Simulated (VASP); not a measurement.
# Ge2Sb (P-3m1) in VASP: a series of runs

Runs on Ge2Sb. Level: PBE. Tasks: single point, relaxation of cell and atoms.

Program: VASP 6.6.1. These are calculated values, not measurements. Logs are shortened: lines on timing, memory, paths and dates and some standing lists are left out, and cuts for length are marked.

**1. The cell of the first run**

The structure is trigonal, space group P-3m1 (No. 164). Conventional cell: a = 3.972 Å, b = 3.972 Å, c = 5.049 Å, α = 90.00°, β = 90.00°, γ = 120.00°. Ge (site symmetry 3m) has 3 Ge at 2.72 Å and 3 Sb at 2.91 Å within 3.6 Å. Sb (site symmetry -3m) has 6 Ge at 2.91 Å within 3.8 Å.

The cell was generated, and may not be a known phase.

**2. Single point, PBE**

The input, INCAR:

```
SYSTEM = Ge2Sb
PREC = Accurate ; ENCUT = 520
EDIFF = 1E-6 ; ISMEAR = 0
SIGMA = 0.1 ; LREAL = .False.
LASPH = .True. ; NELM = 100
ALGO = Normal ; ISIF = 2
LWAVE = .False. ; LCHARG = .False.
GGA = PE ; NBANDS = 24
```

The input, KPOINTS:

```
regular mesh
0
Gamma
  6 6 4
  0 0 0
```

The input, POSCAR:

```
Ge2Sb
1.0
    3.9715322929      0.0000000000      0.0000000000
   -1.9857661465      3.4394478576      0.0000000000
    0.0000000000      0.0000000000      5.0493298781
Ge Sb
2 1
Direct
    0.6666666667      0.3333333333      0.6441090177
    0.3333333333      0.6666666667      0.3558909823
    0.0000000000      0.0000000000      0.0000000000
```

Potentials or basis: VASP PAW PBE potentials, release 64 (Ge_d, Sb).

Command:

```
$ cat potpaw_PBE.64/Ge_d/POTCAR potpaw_PBE.64/Sb/POTCAR > POTCAR
$ mpirun -np 1 vasp_std > vasp.out
```

OUTCAR:

```text
SYSTEM = Ge2Sb
   PREC = Accurate
   ENCUT = 520
   EDIFF = 1E-6
   ISMEAR = 0
   LREAL = .False.
   LASPH = .True.
   NELM = 100
   ISIF = 2
   GGA = PE

 ion  position               nearest neighbor table
   1  0.667  0.333  0.644-   2 2.72   2 2.72   2 2.72   3 2.91   3 2.91   3 2.91
   2  0.333  0.667  0.356-   1 2.72   1 2.72   1 2.72   3 2.91   3 2.91   3 2.91
   3  0.000  0.000  0.000-   1 2.91   2 2.91   1 2.91   2 2.91   1 2.91   2 2.91

  LATTYP: Found a hexagonal cell.
 ALAT       =     3.9715322929
 C/A-ratio  =     1.2713807935

  Lattice vectors:

 A1 = (   3.9715322929,   0.0000000000,   0.0000000000)
 A2 = (  -1.9857661465,   3.4394478576,   0.0000000000)
 A3 = (   0.0000000000,   0.0000000000,   5.0493298781)

Analysis of symmetry for initial positions (statically):
=====================================================================
 Subroutine PRICEL returns:
 Original cell was already a primitive cell.

 Routine SETGRP: Setting up the symmetry group for a
 hexagonal supercell.

 Subroutine GETGRP returns: Found 12 space group operations
 (whereof 12 operations were pure point group operations)
 out of a pool of 24 trial point group operations.

The static configuration has the point symmetry D_3d.

Analysis of symmetry for dynamics (positions and initial velocities):
=====================================================================
 Subroutine PRICEL returns:
 Original cell was already a primitive cell.

 Routine SETGRP: Setting up the symmetry group for a
 hexagonal supercell.

 Subroutine GETGRP returns: Found 12 space group operations
 (whereof 12 operations were pure point group operations)
 out of a pool of 24 trial point group operations.

The dynamic configuration has the point symmetry D_3d.

 Subroutine INISYM returns: Found 12 space group operations
 (whereof 12 operations are pure point group operations),
 and found     1 'primitive' translations

----------------------------------------------------------------------------------------

                                     Primitive cell

  volume of cell :      68.9732

  direct lattice vectors                    reciprocal lattice vectors
     3.971532293  0.000000000  0.000000000     0.251791985  0.145372170  0.000000000
    -1.985766147  3.439447858  0.000000000     0.000000000  0.290744341  0.000000000
     0.000000000  0.000000000  5.049329878     0.000000000  0.000000000  0.198046082

  length of vectors
     3.971532293  3.971532293  5.049329878     0.290744341  0.290744341  0.198046082

  position of ions in fractional coordinates (direct lattice)
     0.666666667  0.333333333  0.644109018
     0.333333333  0.666666667  0.355890982
     0.000000000  0.000000000  0.000000000

  ion indices of the primitive-cell ions
   primitive index   ion index
                 1           1
                 2           2
                 3           3

----------------------------------------------------------------------------------------

 KPOINTS: regular mesh

Automatic generation of k-mesh.
 Grid dimensions read from file:
 generate k-points for:    6    6    4

 Generating k-lattice:

  Cartesian coordinates                     Fractional coordinates (reciprocal lattice)
     0.041965331  0.024228695  0.000000000     0.166666667 -0.000000000  0.000000000
     0.000000000  0.048457390  0.000000000     0.000000000  0.166666667  0.000000000
     0.000000000  0.000000000  0.049511521     0.000000000  0.000000000  0.250000000

  Length of vectors
     0.048457390  0.048457390  0.049511521

  Shift w.r.t. Gamma in fractional coordinates (k-lattice)
     0.000000000  0.000000000  0.000000000

 Subroutine IBZKPT returns following result:
 ===========================================

 Found     24 irreducible k-points:

 Following reciprocal coordinates:
            Coordinates               Weight
  0.000000  0.000000  0.000000      1.000000
  0.166667  0.000000  0.000000      6.000000
  0.333333  0.000000  0.000000      6.000000
  0.500000 -0.000000  0.000000      3.000000
  0.166667  0.166667  0.000000      6.000000
  0.333333  0.166667  0.000000     12.000000
[... 16 lines left out ...]
  0.333333  0.166667  0.500000     12.000000
  0.333333  0.333333  0.500000      2.000000
   k-points           NKPTS =     24   k-points in BZ     NKDIM =     24   number of bands    NBANDS=     24
   number of dos      NEDOS =    301   number of ions     NIONS =      3
   total plane-waves  NPLWV =  36000
   dimension x,y,z NGX =    30 NGY =   30 NGZ =   40
   dimension x,y,z NGXF=    60 NGYF=   60 NGZF=   80
   ions per type =               2   1
   NGX,Y,Z   is equivalent  to a cutoff of  12.56, 12.56, 13.17 a.u.
   NGXF,Y,Z  is equivalent  to a cutoff of  25.12, 25.12, 26.34 a.u.
 SYSTEM =  Ge2Sb
   PREC   = accura    normal or accurate (medium, high low for compatibility)
   ISTART =      0    job   : 0-new  1-cont  2-samecut
   ICHARG =      2    charge: 1-file 2-atom 10-const
   ISPIN  =      1    spin polarized calculation?
   LNONCOLLINEAR =      F non collinear calculations
   LSORBIT =      F    spin-orbit coupling
   LASPH  =      T    aspherical Exc in radial PAW
   ENCUT  =  520.0 eV  38.22 Ry    6.18 a.u.   7.38  7.38  9.39*2*pi/ulx,y,z
   NELM   =    100;   NELMIN=  2; NELMDL= -5     # of ELM steps
   EDIFF  = 0.1E-05   stopping-criterion for ELM
   LREAL  =      F    real-space projection
   EDIFFG = 0.1E-04   stopping-criterion for IOM
   NSW    =      0    number of steps for IOM
   IBRION =     -1    ionic relax: 0-MD 1-quasi-New 2-CG
   NFREE  =      0    steps in history (QN), initial steepest desc. (CG)
   ISIF   =      2    stress and relaxation
   ISYM   =      2    0-nonsym 1-usesym 2-fastsym
   POTIM  = 0.5000    time-step for ionic-motion
   TEBEG  =    0.0;   TEEND  =   0.0 temperature during run
   PSTRESS=    0.0 pullay stress
   NELECT =      33.0000    total number of electrons
   NUPDOWN=      -1.0000    fix difference up-down
   EMIN   =  10.00;   EMAX   =-10.00  energy-range for DOS
   EFERMI =   0.00;   METHOD = LEGACY
   ISMEAR =     0;   SIGMA  =   0.10  broadening in eV -4-tet -1-fermi 0-gaus
   EFERMI_NEDOS =   21; number of points for ismear=-14 and -15
   IALGO  =     38    algorithm
   IMIX   =      4    mixing-type and parameters
     AMIX     =   0.40;   BMIX     =  1.00
     AMIX_MAG =   1.60;   BMIX_MAG =  1.00
  volume/ion in A,a.u.               =      22.99       155.15
  Fermi-wavevector in a.u.,A,eV,Ry     =   1.280421  2.419644 22.306434  1.639477
  Thomas-Fermi vector in A             =   2.412849
   LORBIT       =      0    0 simple, 1 ext, 2 COOP (PROOUT), +10 PAW based schemes
   GGA     = PE    functional components
   LHFCALC =     F    Hartree Fock is set to
   AEXX    =    0.0000 exact exchange contribution
   IVDW    =     0    specifies the selected vdW correction
   LEPSILON=     F    determine dielectric tensor
   LRPA    =     F    only Hartree local field effects (RPA)
 non-spin polarized calculation
 Gauss-broadening in eV      SIGMA  =   0.10
  energy-cutoff  :      520.00
  volume of cell :       68.97
 maximum number of plane-waves:      1891
 NGX is ok and might be reduce to    30

 number of electron      33.0000029 magnetization

 Free energy of the ion-electron system (eV)
  ---------------------------------------------------
  ext. energy  EPLUGINS =         0.00000000
  ---------------------------------------------------
  free energy    TOTEN  =       -12.67241410 eV

  energy without entropy =      -12.66600596  energy(sigma->0) =      -12.66921003

 E-fermi :   6.5687     XC(G=0): -10.4316

 val. band max:        6.5650744449   @ k =   0.0000   0.0000   0.0000
 cond. band min:       6.6245097797   @ k =   0.1667   0.1667   0.0000
 fundamental gap:      0.0594353348
 Fermi energy:         6.5686740282

 k-point     1 :       0.0000    0.0000    0.0000
  band No.  band energies     occupation
      1     -18.0898      2.00000
      2     -18.0898      2.00000
      3     -18.0330      2.00000
      4     -18.0330      2.00000
      5     -18.0306      2.00000
      6     -17.9700      2.00000
[... 16 lines left out ...]
     23      13.9545      0.00000
     24      14.8093      0.00000

 k-point     2 :       0.1667    0.0000    0.0000
  band No.  band energies     occupation
      1     -18.0887      2.00000
      2     -18.0820      2.00000
      3     -18.0341      2.00000
      4     -18.0273      2.00000
      5     -18.0257      2.00000
      6     -17.9727      2.00000
[... 16 lines left out ...]
     23      12.0470      0.00000
     24      13.5683      0.00000

 k-point     3 :       0.3333    0.0000    0.0000
  band No.  band energies     occupation
      1     -18.0864      2.00000
      2     -18.0607      2.00000
      3     -18.0373      2.00000
      4     -18.0126      2.00000
      5     -18.0123      2.00000
      6     -17.9852      2.00000
[... 16 lines left out ...]
     23      14.5052      0.00000
     24      15.2894      0.00000

 k-point     4 :       0.5000   -0.0000    0.0000
  band No.  band energies     occupation
      1     -18.0853      2.00000
      2     -18.0419      2.00000
      3     -18.0377      2.00000
      4     -18.0086      2.00000
      5     -17.9948      2.00000
      6     -17.9938      2.00000
[... 16 lines left out ...]
     23      16.7886      0.00000
     24      17.7857      0.00000

 k-point     5 :       0.1667    0.1667    0.0000
  band No.  band energies     occupation
      1     -18.0875      2.00000
      2     -18.0669      2.00000
      3     -18.0305      2.00000
      4     -18.0284      2.00000
      5     -18.0107      2.00000
      6     -17.9830      2.00000
[... 16 lines left out ...]
     23      12.9010      0.00000
     24      12.9300      0.00000

 k-point     6 :       0.3333    0.1667    0.0000
  band No.  band energies     occupation
      1     -18.0863      2.00000
      2     -18.0426      2.00000
      3     -18.0314      2.00000
      4     -18.0158      2.00000
      5     -18.0022      2.00000
      6     -17.9920      2.00000
[... 16 lines left out ...]
     23      14.0195      0.00000
     24      15.8701      0.00000
[... 379 lines left out ...]
 k-point    21 :       0.5000   -0.0000    0.5000
  band No.  band energies     occupation
      1     -18.0837      2.00000
      2     -18.0394      2.00000
      3     -18.0370      2.00000
      4     -18.0080      2.00000
      5     -17.9949      2.00000
      6     -17.9940      2.00000
[... 16 lines left out ...]
     23      14.3507      0.00000
     24      14.6078      0.00000

 k-point    22 :       0.1667    0.1667    0.5000
  band No.  band energies     occupation
      1     -18.0869      2.00000
      2     -18.0669      2.00000
      3     -18.0303      2.00000
      4     -18.0280      2.00000
      5     -18.0116      2.00000
      6     -17.9818      2.00000
[... 16 lines left out ...]
     23      13.9455      0.00000
     24      14.1035      0.00000

 k-point    23 :       0.3333    0.1667    0.5000
  band No.  band energies     occupation
      1     -18.0846      2.00000
      2     -18.0414      2.00000
      3     -18.0306      2.00000
      4     -18.0148      2.00000
      5     -18.0014      2.00000
      6     -17.9932      2.00000
[... 16 lines left out ...]
     23      13.7554      0.00000
     24      14.6611      0.00000

 k-point    24 :       0.3333    0.3333    0.5000
  band No.  band energies     occupation
      1     -18.0844      2.00000
      2     -18.0228      2.00000
      3     -18.0228      2.00000
      4     -18.0146      2.00000
      5     -18.0083      2.00000
      6     -18.0083      2.00000
[... 16 lines left out ...]
     23      15.2467      0.00000
     24      15.2472      0.00000

------------------------ aborting loop because EDIFF is reached ----------------------------------------

  FORCE on cell =-STRESS in cart. coord.  units (eV):
  Direction    XX          YY          ZZ          XY          YZ          ZX
  --------------------------------------------------------------------------------------
  -------------------------------------------------------------------------------------
  Total       -0.0974744     -0.0974744     -0.0474445      0.0000000     -0.0000000      0.0000000
  in kB       -2.2642311     -2.2642311     -1.1020871      0.0000000     -0.0000000      0.0000000
  external PRESSURE =      -1.8768498 kB  Pullay stress =       0.0000000 kB

 VOLUME and BASIS-vectors are now :
 -----------------------------------------------------------------------------
  energy-cutoff  :      520.00
  volume of cell :       68.97
      direct lattice vectors                 reciprocal lattice vectors
     3.971532293  0.000000000  0.000000000     0.251791985  0.145372170  0.000000000
    -1.985766147  3.439447858  0.000000000     0.000000000  0.290744341  0.000000000
     0.000000000  0.000000000  5.049329878     0.000000000  0.000000000  0.198046082

 POSITION                                       TOTAL-FORCE (eV/Angst)
 -----------------------------------------------------------------------------------
      1.98577      1.14648      3.25232        -0.000000      0.000000     -0.011488
     -0.00000      2.29297      1.79701         0.000000     -0.000000      0.011488
      0.00000      0.00000      0.00000        -0.000000      0.000000      0.000000
 -----------------------------------------------------------------------------------
    total drift:                               -0.000000      0.000000      0.000000

  FREE ENERGIE OF THE ION-ELECTRON SYSTEM (eV)
  ---------------------------------------------------
  free  energy   TOTEN  =       -12.6724140990 eV

  energy  without entropy=      -12.6660059595  energy(sigma->0) =      -12.66921003
```

It took 22 s on 1 thread of Intel Xeon Platinum 8488C (Sapphire Rapids), shared host; peak memory 0.19 GiB.

What came out:

```yaml
Free_energy: -12.6724 eV
Pressure: -0.2 GPa
Largest_force: 0.011 eV/Å
Band_gap_on_the_k_mesh: zero (an odd number of electrons rules out a gap without spin polarisation)
```

Forces in eV/Å, atoms in the order of the input:
```
Ge   0.000  0.000 -0.011
Ge   0.000  0.000  0.011
Sb   0.000  0.000  0.000
```

Levels at points of the mesh, in eV from the Fermi level:
```csv
k point,band 13,band 14,band 15,band 16,band 17,band 18,band 19,band 20
"(0.00, 0.00, 0.00)",-6.83,0.00,0.00,0.12,0.12,1.14,1.97,5.25
"(0.50, 0.00, 0.00)",-5.95,-3.11,-2.77,-2.53,-2.37,2.64,2.64,3.56
"(0.00, 0.00, 0.50)",-2.07,-0.78,-0.25,-0.25,1.75,1.75,2.43,2.43
"(0.50, 0.00, 0.50)",-8.07,-5.62,-1.26,-1.21,-0.85,-0.29,3.94,4.96
```

Caveat: spin-orbit coupling is left out, which moves the levels of the heavy elements; an odd number of electrons without spin polarisation forces a metal; a magnetic or distorted state may lie lower.

(Continued in part 2 of 2.)

The gap in the log of VASP goes by the Fermi energy; the results here count the filled bands.